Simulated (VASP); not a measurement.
Here is a VASP 6.6.1 calculation.

The input INCAR:

```
ALGO = Fast ; EDIFF = 1E-8
ENCUT = 600 ; GGA = PE
IBRION = 6 ; ISIF = 3
ISMEAR = -1 ; LASPH = T
LCHARG = F ; LREAL = F
LWAVE = F ; NELM = 60
NFREE = 2 ; NSW = 1
POTIM = 0.015 ; PREC = Accurate
SIGMA = 0.15
```

File KPOINTS:

```
k-points
0
Gamma
  20 20 20
```

POSCAR

```
Ag
1.0
    0.0000000000      2.0253378840      2.0253378840
    2.0253378840      0.0000000000      2.0253378840
    2.0253378840      2.0253378840      0.0000000000
Ag
1
Direct
    0.0000000000      0.0000000000      0.0000000000
```

Potentials or basis: VASP PAW PBE potentials, release 64 (Ag).

Run with:

```sh
$ cat potpaw_PBE.64/Ag/POTCAR > POTCAR
$ mpirun -np 1 vasp_std > vasp.out
```

Question: Estimate the elastic constants C11, C12, C44.

Answer: 163, 120, 63 GPa.

Question: What does it give for the Voigt bulk modulus?

Answer: 134 GPa.

Clamped-ion elastic tensor (GPa):
```
163 120 120   0   0   0
120 163 120   0   0   0
120 120 163   0   0   0
  0   0   0  63   0   0
  0   0   0   0  63   0
  0   0   0   0   0  63
```

Note on the elastic constants: the cell is under a pressure of 7.8 GPa, the mean of the first three numbers on OUTCAR's first "in kB" line. By convention, VASP's IBRION = 6 tables give the curvature of the energy in logarithmic strain, while the moduli and stability follow from the slopes of stress against strain. In a stressed cell the two differ by the pressure in the nine constants of the upper-left block (C11, C12, …, C33). So 7.8 GPa was added to those nine, and the others, such as C44, are unchanged. That makes C11 163 GPa in place of 155, and the Voigt bulk modulus 134 GPa in place of 127.

Caveat: the cell is under stress, which shifts elastic constants.

Cost: the PBE elastic-constant run behind this took 21 min on one MPI rank of Intel Xeon Platinum 8488C (Sapphire Rapids). The host was shared with other jobs, which can slow a run.
